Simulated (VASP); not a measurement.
# Al6N5 (a cell with a defect) in VASP: further runs

Al6N5 (a cell with a defect) is run at these levels: PBE; tasks: single point.

Program: VASP 6.6.1. These are calculated values, not measurements. Logs are shortened: lines on timing, memory, paths and dates and some standing lists are left out, and cuts for length are marked.

### Step 1. The cell of the first run

The cell holds a defect, 11 atoms: a = 5.340 Å, b = 5.340 Å, c = 5.340 Å, α = 65.01°, β = 65.01°, γ = 65.01°.

### Step 2. Single point, PBE

INCAR reads:

```
SYSTEM = Al6N5
PREC     = Accurate       ! precision mode
ENCUT    = 520            ! plane-wave cutoff, eV
EDIFF    = 1E-6           ! SCF threshold, eV
ISMEAR   = 0              ! smearing method
SIGMA    = 0.05           ! smearing width, eV
LREAL    = .False.        ! projectors in reciprocal space
LASPH    = .True.         ! aspherical terms in the spheres
NELM     = 100            ! most SCF steps
ALGO     = Normal         ! electronic algorithm
ISIF     = 2              ! what is computed and relaxed
LWAVE    = .False.        ! write WAVECAR
LCHARG   = .False.        ! write CHGCAR
GGA      = PE             ! functional
NBANDS   = 32             ! bands
NELECT   = 40.0
```

KPOINTS reads:

```
regular mesh
0
Gamma
  6 6 6
  0 0 0
```

POSCAR reads:

```
Al6N5
1.0
    1.6567491603      2.8695737211     -4.1874629538
    1.6567491603     -2.8695737211     -4.1874629538
   -3.3134983206      0.0000000000     -4.1874629538
Al N
6 5
Direct
    0.7500000000      0.0833333333      0.4166666667
    0.4166666667      0.7500000000      0.0833333333
    0.0833333333      0.4166666667      0.7500000000
    0.9166666667      0.5833333333      0.2500000000
    0.5833333333      0.2500000000      0.9166666667
    0.2500000000      0.9166666667      0.5833333333
    0.5833333333      0.9166666667      0.2500000000
    0.2500000000      0.5833333333      0.9166666667
    0.7500000000      0.4166666667      0.0833333333
    0.4560091479      0.0551435645      0.6542779811
    0.0833333333      0.7500000000      0.4166666667
```

Potentials or basis: VASP PAW PBE potentials, release 64 (Al, N).

The run is started by

```bash
> cat potpaw_PBE.64/Al/POTCAR potpaw_PBE.64/N/POTCAR > POTCAR
> mpirun -np 1 vasp_std > vasp.out
```

OUTCAR:

```text
SYSTEM = Al6N5
   PREC = Accurate
   ENCUT = 520
   EDIFF = 1E-6
   ISMEAR = 0
   LREAL = .False.
   LASPH = .True.
   NELM = 100
   ISIF = 2
   GGA = PE
   NELECT = 40.0

 ion  position               nearest neighbor table
   1  0.750  0.083  0.417-  10 1.57  11 1.91   9 1.91   7 2.09   6 2.84   6 2.84   5 2.84   5 2.84
                             4 2.84   4 2.84   2 3.31   3 3.31   3 3.31   2 3.31   2 3.31   3 3.31
   2  0.417  0.750  0.083-   9 1.91  11 1.91   7 2.09   8 2.09  10 2.16   5 2.84   5 2.84   6 2.84
                             6 2.84   4 2.84   4 2.84   1 3.31   3 3.31   3 3.31   1 3.31   1 3.31
   3  0.083  0.417  0.750-   9 1.91  11 1.91   8 2.09  10 2.16   4 2.84   4 2.84   6 2.84   5 2.84
                             6 2.84   5 2.84   2 3.31   1 3.31   1 3.31   2 3.31   2 3.31   1 3.31
   4  0.917  0.583  0.250-   8 1.91   7 1.91   9 2.09  11 2.09   3 2.84   3 2.84   2 2.84   1 2.84
                             1 2.84   2 2.84   6 3.31   5 3.31   6 3.31   5 3.31   5 3.31   6 3.31
   5  0.583  0.250  0.917-   7 1.91   8 1.91   9 2.09  10 2.48   2 2.84   2 2.84   1 2.84   1 2.84
                             3 2.84   3 2.84   6 3.31   4 3.31   4 3.31   6 3.31   6 3.31   4 3.31
   6  0.250  0.917  0.583-  10 1.78   7 1.91   8 1.91  11 2.09   1 2.84   1 2.84   2 2.84   2 2.84
                             3 2.84   3 2.84   5 3.31   4 3.31   4 3.31   5 3.31   5 3.31   4 3.31
   7  0.583  0.917  0.250-   5 1.91   6 1.91   4 1.91   2 2.09   1 2.09
   8  0.250  0.583  0.917-   4 1.91   5 1.91   6 1.91   3 2.09   2 2.09
   9  0.750  0.417  0.083-   3 1.91   2 1.91   1 1.91   4 2.09   5 2.09
  10  0.456  0.055  0.654-   1 1.57   6 1.78   2 2.16   3 2.16   5 2.48
  11  0.083  0.750  0.417-   3 1.91   1 1.91   2 1.91   4 2.09   6 2.09

  LATTYP: Found a trigonal (rhomboedric) cell.
 ALAT       =     5.3398611509
 COS(alpha) =     0.4224297173

  Lattice vectors:

 A1 = (   1.6567491603,   2.8695737211,  -4.1874629538)
 A2 = (   1.6567491603,  -2.8695737211,  -4.1874629538)
 A3 = (  -3.3134983206,   0.0000000000,  -4.1874629538)

Analysis of symmetry for initial positions (statically):
=====================================================================
 Subroutine PRICEL returns:
 Original cell was already a primitive cell.

 Routine SETGRP: Setting up the symmetry group for a
 trigonal (rhombohedral) supercell.

 Subroutine GETGRP returns: Found  1 space group operations
 (whereof  1 operations were pure point group operations)
 out of a pool of 12 trial point group operations.

The static configuration has the point symmetry C_1 .

Analysis of symmetry for dynamics (positions and initial velocities):
=====================================================================
 Subroutine PRICEL returns:
 Original cell was already a primitive cell.

 Routine SETGRP: Setting up the symmetry group for a
 trigonal (rhombohedral) supercell.

 Subroutine GETGRP returns: Found  1 space group operations
 (whereof  1 operations were pure point group operations)
 out of a pool of 12 trial point group operations.

The dynamic configuration has the point symmetry C_1 .

 Subroutine INISYM returns: Found  1 space group operations
 (whereof  1 operations are pure point group operations),
 and found     1 'primitive' translations

----------------------------------------------------------------------------------------

                                     Primitive cell

  volume of cell :     119.4473

  direct lattice vectors                    reciprocal lattice vectors
     1.656749160  2.869573721 -4.187462954     0.100598612  0.174241908 -0.079602694
     1.656749160 -2.869573721 -4.187462954     0.100598612 -0.174241908 -0.079602694
    -3.313498321  0.000000000 -4.187462954    -0.201197225  0.000000000 -0.079602694

  length of vectors
     5.339861151  5.339861151  5.339861151     0.216372161  0.216372161  0.216372161

  position of ions in fractional coordinates (direct lattice)
     0.750000000  0.083333333  0.416666667
     0.416666667  0.750000000  0.083333333
     0.083333333  0.416666667  0.750000000
     0.916666667  0.583333333  0.250000000
     0.583333333  0.250000000  0.916666667
     0.250000000  0.916666667  0.583333333
     0.583333333  0.916666667  0.250000000
     0.250000000  0.583333333  0.916666667
     0.750000000  0.416666667  0.083333333
     0.456009148  0.055143564  0.654277981
     0.083333333  0.750000000  0.416666667

  ion indices of the primitive-cell ions
   primitive index   ion index
                 1           1
                 2           2
                 3           3
                 4           4
                 5           5
                 6           6
                 7           7
                 8           8
                 9           9
                10          10
                11          11

----------------------------------------------------------------------------------------

 KPOINTS: regular mesh

Automatic generation of k-mesh.
 Grid dimensions read from file:
 generate k-points for:    6    6    6

 Generating k-lattice:

  Cartesian coordinates                     Fractional coordinates (reciprocal lattice)
     0.016766435  0.029040318 -0.013267116     0.166666667 -0.000000000  0.000000000
     0.016766435 -0.029040318 -0.013267116    -0.000000000  0.166666667  0.000000000
    -0.033532871  0.000000000 -0.013267116     0.000000000  0.000000000  0.166666667

  Length of vectors
     0.036062027  0.036062027  0.036062027

  Shift w.r.t. Gamma in fractional coordinates (k-lattice)
     0.000000000  0.000000000  0.000000000

 Subroutine IBZKPT returns following result:
 ===========================================

 Found    112 irreducible k-points:

 Following reciprocal coordinates:
            Coordinates               Weight
  0.000000  0.000000  0.000000      1.000000
  0.166667  0.000000 -0.000000      2.000000
  0.000000  0.166667 -0.000000      2.000000
  0.000000  0.000000  0.166667      2.000000
  0.333333 -0.000000  0.000000      2.000000
 -0.000000  0.333333  0.000000      2.000000
[... 16 lines left out ...]
 -0.166667  0.500000  0.000000      2.000000
  0.166667  0.000000  0.500000      2.000000
 [... further k-points ...]
   k-points           NKPTS =    112   k-points in BZ     NKDIM =    112   number of bands    NBANDS=     32
   number of dos      NEDOS =    301   number of ions     NIONS =     11
   total plane-waves  NPLWV =  64000
   dimension x,y,z NGX =    40 NGY =   40 NGZ =   40
   dimension x,y,z NGXF=    80 NGYF=   80 NGZF=   80
   ions per type =               6   5
   NGX,Y,Z   is equivalent  to a cutoff of  12.45, 12.45, 12.45 a.u.
   NGXF,Y,Z  is equivalent  to a cutoff of  24.91, 24.91, 24.91 a.u.
 SYSTEM =  Al6N5
   PREC   = accura    normal or accurate (medium, high low for compatibility)
   ISTART =      0    job   : 0-new  1-cont  2-samecut
   ICHARG =      2    charge: 1-file 2-atom 10-const
   ISPIN  =      1    spin polarized calculation?
   LNONCOLLINEAR =      F non collinear calculations
   LSORBIT =      F    spin-orbit coupling
   LASPH  =      T    aspherical Exc in radial PAW
   ENCUT  =  520.0 eV  38.22 Ry    6.18 a.u.   9.93  9.93  9.93*2*pi/ulx,y,z
   NELM   =    100;   NELMIN=  2; NELMDL= -5     # of ELM steps
   EDIFF  = 0.1E-05   stopping-criterion for ELM
   LREAL  =      F    real-space projection
   EDIFFG = 0.1E-04   stopping-criterion for IOM
   NSW    =      0    number of steps for IOM
   IBRION =     -1    ionic relax: 0-MD 1-quasi-New 2-CG
   NFREE  =      0    steps in history (QN), initial steepest desc. (CG)
   ISIF   =      2    stress and relaxation
   ISYM   =      2    0-nonsym 1-usesym 2-fastsym
   POTIM  = 0.5000    time-step for ionic-motion
   TEBEG  =    0.0;   TEEND  =   0.0 temperature during run
   PSTRESS=    0.0 pullay stress
   NELECT =      40.0000    total number of electrons
   NUPDOWN=      -1.0000    fix difference up-down
   EMIN   =  10.00;   EMAX   =-10.00  energy-range for DOS
   EFERMI =   0.00;   METHOD = LEGACY
   ISMEAR =     0;   SIGMA  =   0.05  broadening in eV -4-tet -1-fermi 0-gaus
   EFERMI_NEDOS =   21; number of points for ismear=-14 and -15
   IALGO  =     38    algorithm
   IMIX   =      4    mixing-type and parameters
     AMIX     =   0.40;   BMIX     =  1.00
     AMIX_MAG =   1.60;   BMIX_MAG =  1.00
  volume/ion in A,a.u.               =      10.86        73.28
  Fermi-wavevector in a.u.,A,eV,Ry     =   1.136849  2.148333 17.584512  1.292425
  Thomas-Fermi vector in A             =   2.273554
   LORBIT       =      0    0 simple, 1 ext, 2 COOP (PROOUT), +10 PAW based schemes
   GGA     = PE    functional components
   LHFCALC =     F    Hartree Fock is set to
   AEXX    =    0.0000 exact exchange contribution
   IVDW    =     0    specifies the selected vdW correction
   LEPSILON=     F    determine dielectric tensor
   LRPA    =     F    only Hartree local field effects (RPA)
 non-spin polarized calculation
 Gauss-broadening in eV      SIGMA  =   0.05
  energy-cutoff  :      520.00
  volume of cell :      119.45
 maximum number of plane-waves:      3244
   NGX = 19   NGY = 19   NGZ = 19

 number of electron      39.9999998 magnetization

 Free energy of the ion-electron system (eV)
  ---------------------------------------------------
  ext. energy  EPLUGINS =         0.00000000
  ---------------------------------------------------
  free energy    TOTEN  =       -95.16421415 eV

  energy without entropy =      -95.16057552  energy(sigma->0) =      -95.16239484

 E-fermi :   6.5777     XC(G=0): -10.5051

 val. band max:        6.5764403014   @ k =   0.0000  -0.1667   0.1667
 cond. band min:       6.5797277326   @ k =  -0.1667  -0.3333   0.1667
 fundamental gap:      0.0032874313
 Fermi energy:         6.5777195201

 k-point     1 :       0.0000    0.0000    0.0000
  band No.  band energies     occupation
      1      -9.0454      2.00000
      2      -7.0815      2.00000
      3      -6.7352      2.00000
      4      -6.4229      2.00000
      5      -5.9151      2.00000
      6       0.8756      2.00000
[... 829 lines left out ...]
     31      15.6194      0.00000
     32      16.1258      0.00000

 [... further k-points ...]

------------------------ aborting loop because EDIFF is reached ----------------------------------------

  FORCE on cell =-STRESS in cart. coord.  units (eV):
  Direction    XX          YY          ZZ          XY          YZ          ZX
  --------------------------------------------------------------------------------------
  -------------------------------------------------------------------------------------
  Total      -21.0101798    -29.9198041    -28.4239806      6.3492563     -3.6527594     -5.2673696
  in kB     -281.8149167   -401.3219877   -381.2581242     85.1641998    -48.9953961    -70.6525767
  external PRESSURE =    -354.7983429 kB  Pullay stress =       0.0000000 kB

 VOLUME and BASIS-vectors are now :
 -----------------------------------------------------------------------------
  energy-cutoff  :      520.00
  volume of cell :      119.45
      direct lattice vectors                 reciprocal lattice vectors
     1.656749160  2.869573721 -4.187462954     0.100598612  0.174241908 -0.079602694
     1.656749160 -2.869573721 -4.187462954     0.100598612 -0.174241908 -0.079602694
    -3.313498321  0.000000000 -4.187462954    -0.201197225  0.000000000 -0.079602694

 POSITION                                       TOTAL-FORCE (eV/Angst)
 -----------------------------------------------------------------------------------
     -0.00000      1.91305     -5.23433         7.933664      4.517957      0.229641
      1.65675     -0.95652     -5.23433         0.545985      0.154733      0.675516
     -1.65675     -0.95652     -5.23433         0.581789      0.351899     -2.294771
      1.65675      0.95652     -7.32806         1.715194     -0.838598     -0.066432
     -1.65675      0.95652     -7.32806        -1.352612     -0.962172     -0.843042
      0.00000     -1.91305     -7.32806        -0.655718      1.839156      2.610348
      1.65675     -0.95652     -7.32806         1.325170      0.185659      2.137979
     -1.65675     -0.95652     -7.32806        -0.360132      0.729091      0.607068
      1.65675      0.95652     -5.23433         0.276594      1.060126     -0.068810
     -1.32110      1.15031     -4.88020        -9.743151     -6.666732     -3.027380
     -0.00000     -1.91305     -5.23433        -0.266782     -0.371119      0.039882
 -----------------------------------------------------------------------------------
    total drift:                               -0.000428     -0.000246      0.000121

  FREE ENERGIE OF THE ION-ELECTRON SYSTEM (eV)
  ---------------------------------------------------
  free  energy   TOTEN  =       -95.1642141523 eV

  energy  without entropy=      -95.1605755231  energy(sigma->0) =      -95.16239484
```

Wall time 5.3 min (1 thread of Intel Xeon Platinum 8488C (Sapphire Rapids), shared host); peak memory 0.44 GiB.

What came out:

```yaml
Free_energy: -95.1642 eV
Largest_force: 12.188 eV/Å
```

Forces on the atoms (eV/Å):
```
Al   7.934  4.518  0.230
Al   0.546  0.155  0.676
Al   0.582  0.352 -2.295
Al   1.715 -0.839 -0.066
Al  -1.353 -0.962 -0.843
Al  -0.656  1.839  2.610
N    1.325  0.186  2.138
N   -0.360  0.729  0.607
N    0.277  1.060 -0.069
N   -9.743 -6.667 -3.027
N   -0.267 -0.371  0.040
```

Caveat: the cell carries a net charge on a neutralising background, which shifts energy and pressure; the cell differs from its parent crystal (atoms taken out, atom 10 moved 0.000 of the way to it and +0.525 Å across, host rigid); the cell is charged against a uniform background, so pressure and absolute levels hang on convention.

(Continued in part 2 of 2.)
